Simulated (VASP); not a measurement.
# SrTe (Fm-3m) in VASP: a series of runs

The runs below take SrTe through single point, with r2SCAN, PBE.

All numbers are computed with VASP 6.6.1; they aren't measurements. Logs are shortened: lines on timing, memory, paths and dates and some standing lists are left out, and cuts for length are marked.

## 1. The cell of the first run

It takes space group Fm-3m (No. 225, cubic). Conventional cell: a = 6.706 Å, b = 6.706 Å, c = 6.706 Å, α = 90.00°, β = 90.00°, γ = 90.00°. Within 4.4 Å of Sr (site symmetry m-3m) lie 6 Te at 3.35 Å. Within 4.4 Å of Te (site symmetry m-3m) lie 6 Sr at 3.35 Å.

## 2. Single point, r2SCAN

Input file POSCAR:

```
SrTe
1.0
    0.0000000000      3.3527582055      3.3527582055
    3.3527582055      0.0000000000      3.3527582055
    3.3527582055      3.3527582055      0.0000000000
Sr Te
1 1
Direct
    0.0000000000      0.0000000000      0.0000000000
    0.5000000000      0.5000000000      0.5000000000
```

Input file INCAR.step1:

```
SYSTEM = SrTe
PREC = Accurate
ENCUT = 550
ISMEAR = 0
SIGMA = 0.01
LREAL = .False.
LASPH = .True.
NELM = 120
NBANDS = 15
GGA = PE
ALGO = Normal
EDIFF = 1E-5
LWAVE = .True.
LCHARG = .False.
GGA_COMPAT = .False.
```

Input file INCAR.step2:

```
SYSTEM = SrTe
PREC = Accurate
ENCUT = 550
EDIFF = 1E-6
ISMEAR = 0
SIGMA = 0.01
LREAL = .False.
LASPH = .True.
NELM = 120
ALGO = Normal
ISIF = 2
LWAVE = .False.
LCHARG = .False.
METAGGA = R2SCAN
LMIXTAU = .True.
NBANDS = 15
ISTART = 1
GGA_COMPAT = .False.
```

Input file KPOINTS:

```
regular mesh
0
Gamma
  4 4 4
  0 0 0
```

Potentials or basis: VASP PAW PBE potentials, release 64 (Sr_sv, Te).

Started as:

```console
$ cat potpaw_PBE.64/Sr_sv/POTCAR potpaw_PBE.64/Te/POTCAR > POTCAR
$ cp INCAR.step1 INCAR
$ mpirun -np 1 vasp_std > vasp.out
$ cp INCAR.step2 INCAR
$ mpirun -np 1 vasp_std > vasp.out
```

OUTCAR:

```text
SYSTEM = SrTe
   PREC = Accurate
   ENCUT = 550
   EDIFF = 1E-6
   ISMEAR = 0
   LREAL = .False.
   LASPH = .True.
   NELM = 120
   ISIF = 2
   METAGGA = R2SCAN
   ISTART = 1

 ion  position               nearest neighbor table
   1  0.000  0.000  0.000-   2 3.35   2 3.35   2 3.35   2 3.35   2 3.35   2 3.35
   2  0.500  0.500  0.500-   1 3.35   1 3.35   1 3.35   1 3.35   1 3.35   1 3.35

  LATTYP: Found a face centered cubic cell.
 ALAT       =     6.7055164110

  Lattice vectors:

 A1 = (   0.0000000000,   3.3527582055,   3.3527582055)
 A2 = (   3.3527582055,   0.0000000000,   3.3527582055)
 A3 = (   3.3527582055,   3.3527582055,   0.0000000000)

Analysis of symmetry for initial positions (statically):
=====================================================================
 Subroutine PRICEL returns:
 Original cell was already a primitive cell.

 Routine SETGRP: Setting up the symmetry group for a
 face centered cubic supercell.

 Subroutine GETGRP returns: Found 48 space group operations
 (whereof 48 operations were pure point group operations)
 out of a pool of 48 trial point group operations.

The static configuration has the point symmetry O_h .

Analysis of symmetry for dynamics (positions and initial velocities):
=====================================================================
 Subroutine PRICEL returns:
 Original cell was already a primitive cell.

 Routine SETGRP: Setting up the symmetry group for a
 face centered cubic supercell.

 Subroutine GETGRP returns: Found 48 space group operations
 (whereof 48 operations were pure point group operations)
 out of a pool of 48 trial point group operations.

The dynamic configuration has the point symmetry O_h .

 Subroutine INISYM returns: Found 48 space group operations
 (whereof 48 operations are pure point group operations),
 and found     1 'primitive' translations

----------------------------------------------------------------------------------------

                                     Primitive cell

  volume of cell :      75.3766

  direct lattice vectors                    reciprocal lattice vectors
     0.000000000  3.352758205  3.352758205    -0.149130945  0.149130945  0.149130945
     3.352758205  0.000000000  3.352758205     0.149130945 -0.149130945  0.149130945
     3.352758205  3.352758205  0.000000000     0.149130945  0.149130945 -0.149130945

  length of vectors
     4.741516126  4.741516126  4.741516126     0.258302374  0.258302374  0.258302374

  position of ions in fractional coordinates (direct lattice)
     0.000000000  0.000000000  0.000000000
     0.500000000  0.500000000  0.500000000

  ion indices of the primitive-cell ions
   primitive index   ion index
                 1           1
                 2           2

----------------------------------------------------------------------------------------

 KPOINTS: regular mesh

Automatic generation of k-mesh.
 Grid dimensions read from file:
 generate k-points for:    4    4    4

 Generating k-lattice:

  Cartesian coordinates                     Fractional coordinates (reciprocal lattice)
    -0.037282736  0.037282736  0.037282736     0.250000000  0.000000000  0.000000000
     0.037282736 -0.037282736  0.037282736     0.000000000  0.250000000  0.000000000
     0.037282736  0.037282736 -0.037282736     0.000000000  0.000000000  0.250000000

  Length of vectors
     0.064575593  0.064575593  0.064575593

  Shift w.r.t. Gamma in fractional coordinates (k-lattice)
     0.000000000  0.000000000  0.000000000

 Subroutine IBZKPT returns following result:
 ===========================================

 Found      8 irreducible k-points:

 Following reciprocal coordinates:
            Coordinates               Weight
  0.000000  0.000000  0.000000      1.000000
  0.250000  0.000000  0.000000      8.000000
  0.500000  0.000000  0.000000      4.000000
  0.250000  0.250000  0.000000      6.000000
  0.500000  0.250000  0.000000     24.000000
 -0.250000  0.250000  0.000000     12.000000
  0.500000  0.500000  0.000000      3.000000
 -0.250000  0.500000  0.250000      6.000000
   k-points           NKPTS =      8   k-points in BZ     NKDIM =      8   number of bands    NBANDS=     15
   number of dos      NEDOS =    301   number of ions     NIONS =      2
   total plane-waves  NPLWV =  46656
   dimension x,y,z NGX =    36 NGY =   36 NGZ =   36
   dimension x,y,z NGXF=    72 NGYF=   72 NGZF=   72
   ions per type =               1   1
   NGX,Y,Z   is equivalent  to a cutoff of  12.62, 12.62, 12.62 a.u.
   NGXF,Y,Z  is equivalent  to a cutoff of  25.24, 25.24, 25.24 a.u.
 SYSTEM =  SrTe
   PREC   = accura    normal or accurate (medium, high low for compatibility)
   ISTART =      1    job   : 0-new  1-cont  2-samecut
   ICHARG =      0    charge: 1-file 2-atom 10-const
   ISPIN  =      1    spin polarized calculation?
   LNONCOLLINEAR =      F non collinear calculations
   LSORBIT =      F    spin-orbit coupling
   LASPH  =      T    aspherical Exc in radial PAW
   ENCUT  =  550.0 eV  40.42 Ry    6.36 a.u.   9.07  9.07  9.07*2*pi/ulx,y,z
   NELM   =    120;   NELMIN=  2; NELMDL=  0     # of ELM steps
   EDIFF  = 0.1E-05   stopping-criterion for ELM
   LREAL  =      F    real-space projection
   EDIFFG = 0.1E-04   stopping-criterion for IOM
   NSW    =      0    number of steps for IOM
   IBRION =     -1    ionic relax: 0-MD 1-quasi-New 2-CG
   NFREE  =      0    steps in history (QN), initial steepest desc. (CG)
   ISIF   =      2    stress and relaxation
   ISYM   =      2    0-nonsym 1-usesym 2-fastsym
   POTIM  = 0.5000    time-step for ionic-motion
   TEBEG  =    0.0;   TEEND  =   0.0 temperature during run
   PSTRESS=    0.0 pullay stress
   NELECT =      16.0000    total number of electrons
   NUPDOWN=      -1.0000    fix difference up-down
   EMIN   =  10.00;   EMAX   =-10.00  energy-range for DOS
   EFERMI =   0.00;   METHOD = LEGACY
   ISMEAR =     0;   SIGMA  =   0.01  broadening in eV -4-tet -1-fermi 0-gaus
   EFERMI_NEDOS =   21; number of points for ismear=-14 and -15
   IALGO  =     38    algorithm
   IMIX   =      4    mixing-type and parameters
     AMIX     =   0.40;   BMIX     =  1.00
     AMIX_MAG =   1.60;   BMIX_MAG =  1.00
  volume/ion in A,a.u.               =      37.69       254.33
  Fermi-wavevector in a.u.,A,eV,Ry     =   0.976568  1.845446 12.975679  0.953686
  Thomas-Fermi vector in A             =   2.107197
   LORBIT       =      0    0 simple, 1 ext, 2 COOP (PROOUT), +10 PAW based schemes
   METAGGA = R2SCAN    functional components
   LHFCALC =     F    Hartree Fock is set to
   AEXX    =    0.0000 exact exchange contribution
   IVDW    =     0    specifies the selected vdW correction
   LEPSILON=     F    determine dielectric tensor
   LRPA    =     F    only Hartree local field effects (RPA)
 non-spin polarized calculation
 Gauss-broadening in eV      SIGMA  =   0.01
  energy-cutoff  :      550.00
  volume of cell :       75.38
 maximum number of plane-waves:      2229
   NGX = 19   NGY = 19   NGZ = 19

 number of electron      16.0000000 magnetization

 Free energy of the ion-electron system (eV)
  ---------------------------------------------------
  ext. energy  EPLUGINS =         0.00000000
  ---------------------------------------------------
  free energy    TOTEN  =       -44.58677584 eV

  energy without entropy =      -44.58677584  energy(sigma->0) =      -44.58677584

 E-fermi :   2.6466     XC(G=0):  -8.8027

 val. band max:        2.4948119614   @ k =   0.0000   0.0000   0.0000
 cond. band min:       4.6325431783   @ k =   0.5000   0.5000   0.0000
 fundamental gap:      2.1377312169
 Fermi energy:         2.6466329776

 k-point     1 :       0.0000    0.0000    0.0000
  band No.  band energies     occupation
      1     -33.4611      2.00000
      2     -14.8240      2.00000
      3     -14.8240      2.00000
      4     -14.8240      2.00000
      5      -7.7107      2.00000
      6       2.4948      2.00000
      7       2.4948      2.00000
      8       2.4948      2.00000
      9       6.0102      0.00000
     10       6.2290      0.00000
     11       6.2290      0.00000
     12       6.2290      0.00000
     13       6.9026      0.00000
     14       6.9026      0.00000
     15      10.6112      0.00000

 k-point     2 :       0.2500    0.0000    0.0000
  band No.  band energies     occupation
      1     -33.4591      2.00000
      2     -14.8829      2.00000
      3     -14.8263      2.00000
      4     -14.8263      2.00000
      5      -7.4133      2.00000
      6       0.8322      2.00000
      7       1.8752      2.00000
      8       1.8752      2.00000
      9       6.2246      0.00000
     10       6.9829      0.00000
     11       6.9829      0.00000
     12       8.2163      0.00000
     13       8.3431      0.00000
     14       8.3431      0.00000
     15      11.4109      0.00000

 k-point     3 :       0.5000    0.0000    0.0000
  band No.  band energies     occupation
      1     -33.4572      2.00000
      2     -14.9398      2.00000
      3     -14.8286      2.00000
      4     -14.8286      2.00000
      5      -7.0813      2.00000
      6      -0.2689      2.00000
      7       1.4282      2.00000
      8       1.4282      2.00000
      9       6.8549      0.00000
     10       8.1929      0.00000
     11       8.3605      0.00000
     12       8.3605      0.00000
     13       9.6684      0.00000
     14       9.6684      0.00000
     15      10.8861      0.00000

 k-point     4 :       0.2500    0.2500    0.0000
  band No.  band energies     occupation
      1     -33.4584      2.00000
      2     -14.8707      2.00000
      3     -14.8395      2.00000
      4     -14.8395      2.00000
      5      -7.3976      2.00000
      6       0.7179      2.00000
      7       2.0036      2.00000
      8       2.0036      2.00000
      9       5.2602      0.00000
     10       6.9847      0.00000
     11       7.3083      0.00000
     12       8.0191      0.00000
     13       8.0191      0.00000
     14      10.2562      0.00000
     15      11.2067      0.00000

 k-point     5 :       0.5000    0.2500    0.0000
  band No.  band energies     occupation
      1     -33.4565      2.00000
      2     -14.9077      2.00000
      3     -14.8550      2.00000
      4     -14.8420      2.00000
      5      -7.1688      2.00000
      6       0.3159      2.00000
      7       1.1787      2.00000
      8       1.5813      2.00000
      9       5.8772      0.00000
     10       8.3109      0.00000
     11       8.5326      0.00000
     12       8.5452      0.00000
     13       8.7406      0.00000
     14       9.0787      0.00000
     15      10.8583      0.00000

 k-point     6 :      -0.2500    0.2500    0.0000
  band No.  band energies     occupation
      1     -33.4571      2.00000
      2     -14.9036      2.00000
      3     -14.8586      2.00000
      4     -14.8288      2.00000
      5      -7.1820      2.00000
      6       0.2608      2.00000
      7       1.3100      2.00000
      8       1.4820      2.00000
      9       7.2197      0.00000
     10       7.4757      0.00000
     11       7.6264      0.00000
     12       7.9210      0.00000
     13       8.7149      0.00000
     14      10.8418      0.00000
     15      11.0468      0.00000

 k-point     7 :       0.5000    0.5000    0.0000
  band No.  band energies     occupation
      1     -33.4558      2.00000
      2     -14.9008      2.00000
      3     -14.8553      2.00000
      4     -14.8553      2.00000
      5      -7.2535      2.00000
      6       0.5158      2.00000
      7       1.7496      2.00000
      8       1.7496      2.00000
      9       4.6325      0.00000
     10       7.0172      0.00000
     11       7.8139      0.00000
     12       9.1525      0.00000
     13       9.1525      0.00000
     14       9.1737      0.00000
     15      11.7914      0.00000

 k-point     8 :      -0.2500    0.5000    0.2500
  band No.  band energies     occupation
      1     -33.4558      2.00000
      2     -14.8779      2.00000
      3     -14.8779      2.00000
      4     -14.8628      2.00000
      5      -7.1564      2.00000
      6       0.9364      2.00000
      7       0.9364      2.00000
      8       1.0278      2.00000
      9       6.8812      0.00000
     10       6.8812      0.00000
     11       7.5323      0.00000
     12       8.7628      0.00000
     13       9.1644      0.00000
     14      10.7378      0.00000
     15      11.3600      0.00000

------------------------ aborting loop because EDIFF is reached ----------------------------------------

  FORCE on cell =-STRESS in cart. coord.  units (eV):
  Direction    XX          YY          ZZ          XY          YZ          ZX
  --------------------------------------------------------------------------------------
  -------------------------------------------------------------------------------------
  Total        0.0776365      0.0776365      0.0776365     -0.0000000     -0.0000000      0.0000000
  in kB        1.6502133      1.6502133      1.6502133     -0.0000000     -0.0000000      0.0000000
  external PRESSURE =       1.6502133 kB  Pullay stress =       0.0000000 kB

 VOLUME and BASIS-vectors are now :
 -----------------------------------------------------------------------------
  energy-cutoff  :      550.00
  volume of cell :       75.38
      direct lattice vectors                 reciprocal lattice vectors
     0.000000000  3.352758205  3.352758205    -0.149130945  0.149130945  0.149130945
     3.352758205  0.000000000  3.352758205     0.149130945 -0.149130945  0.149130945
     3.352758205  3.352758205  0.000000000     0.149130945  0.149130945 -0.149130945

 POSITION                                       TOTAL-FORCE (eV/Angst)
 -----------------------------------------------------------------------------------
      0.00000      0.00000      0.00000         0.000000      0.000000      0.000000
      3.35276      3.35276      3.35276        -0.000000     -0.000000     -0.000000
 -----------------------------------------------------------------------------------
    total drift:                                0.000000      0.000000      0.000000

  FREE ENERGIE OF THE ION-ELECTRON SYSTEM (eV)
  ---------------------------------------------------
  free  energy   TOTEN  =       -44.5867758360 eV

  energy  without entropy=      -44.5867758360  energy(sigma->0) =      -44.58677584
```

Run time: 1.9 min. Hardware: 1 thread of Intel Xeon 8259CL, shared host; peak memory 0.22 GiB.

What came out:

* Free energy: -44.5868 eV
* Pressure: 0.2 GPa
* Band gap on the k mesh: 2.14 eV, indirect (least direct gap 2.88 eV)

Caveat: the PAW data sets were made with another functional, which shifts forces and pressure a little; spin-orbit coupling is left out, which moves the levels of the heavy elements.

## 3. Single point, r2SCAN

POSCAR is that of step 2.

Input file INCAR.step1:

```
  ALGO = Normal
  EDIFF = 1E-5
  ENCUT = 550
  GGA = PE
  GGA_COMPAT = False
  ISMEAR = 0
  LASPH = True
  LCHARG = False
  LREAL = False
  LWAVE = True
  NBANDS = 15
  NELM = 120
  PREC = Accurate
  SIGMA = 0.01
```

Input file INCAR.step2:

```
  ALGO = Normal
  EDIFF = 1E-6
  ENCUT = 550
  GGA_COMPAT = False
  ISIF = 2
  ISMEAR = 0
  ISTART = 1
  LASPH = True
  LCHARG = False
  LMIXTAU = True
  LREAL = False
  LWAVE = False
  METAGGA = R2SCAN
  NBANDS = 15
  NELM = 120
  PREC = Accurate
  SIGMA = 0.01
```

Input file KPOINTS:

```
k-points
0
Gamma
  4 4 4
```

Potentials or basis: VASP PAW PBE potentials, release 64 (Sr_sv, Te).

Started as:

```console
$ cat potpaw_PBE.64/Sr_sv/POTCAR potpaw_PBE.64/Te/POTCAR > POTCAR
$ cp INCAR.step1 INCAR
$ mpirun -np 1 vasp_std > vasp.out
$ cp INCAR.step2 INCAR
$ mpirun -np 1 vasp_std > vasp.out
```

It took 90 s on 1 thread of Intel Xeon 8259CL, shared host; peak memory 0.22 GiB.

It converged, with:

```yaml
Free_energy: -44.5868 eV
Pressure: 0.2 GPa
Band_gap_on_the_k_mesh: 2.14 eV, indirect (least direct gap 2.88 eV)
```

Levels at points of the mesh, in eV from the valence-band top:
```csv
k point,band 5,band 6,band 7,band 8,band 9,band 10,band 11,band 12
"(0.00, 0.00, 0.00)",-10.21,0.00,0.00,0.00,3.52,3.73,3.73,3.73
"(0.50, 0.00, 0.00)",-9.58,-2.76,-1.07,-1.07,4.36,5.70,5.87,5.87
"(0.50, 0.50, 0.00)",-9.75,-1.98,-0.75,-0.75,2.14,4.52,5.32,6.66
```

Caveat: the PAW data sets were made with another functional, which shifts forces and pressure a little; spin-orbit coupling is left out, which moves the levels of the heavy elements.

## 4. Single point, PBE

Input file INCAR:

```
ALGO = Normal ; EDIFF = 1E-6
ENCUT = 500 ; GGA = PE
GGA_COMPAT = False ; ISIF = 2
ISMEAR = 0 ; LASPH = True
LCHARG = False ; LREAL = False
LWAVE = False ; NBANDS = 15
NELM = 120 ; PREC = Accurate
SIGMA = 0.01
```

Input file KPOINTS:

```
k-points
0
Gamma
  8 8 8
```

POSCAR is that of step 3.

Started as:

```console
$ cat potpaw_PBE.64/Sr_sv/POTCAR potpaw_PBE.64/Te/POTCAR > POTCAR
$ mpirun -np 1 vasp_std > vasp.out
```

Wall time 38 s (1 thread of Intel Xeon 8259CL, shared host); peak memory 0.22 GiB.

The run converged. Its results:

| Property | Result |
| --- | --- |
| Free energy | -8.2682 eV |
| Pressure | 0.3 GPa |
| Band gap on the k mesh | 1.75 eV, indirect (least direct gap 2.47 eV) |

Levels at points of the mesh, in eV from the valence-band top:
| k point | band 4 | band 5 | band 6 | band 7 | band 8 | band 9 | band 10 | band 11 | band 12 | band 13 |
| --- | --- | --- | --- | --- | --- | --- | --- | --- | --- | --- |
| (0.00, 0.00, 0.00) | -16.72 | -9.92 | 0.00 | 0.00 | 0.00 | 2.76 | 3.29 | 3.29 | 3.29 | 3.91 |
| (0.50, 0.00, 0.00) | -16.72 | -9.32 | -2.77 | -1.07 | -1.07 | 3.85 | 5.12 | 5.31 | 5.31 | 6.64 |
| (0.50, 0.50, 0.00) | -16.75 | -9.48 | -1.94 | -0.73 | -0.73 | 1.75 | 3.84 | 4.80 | 6.02 | 6.10 |

Caveat: spin-orbit coupling is left out, which moves the levels of the heavy elements.
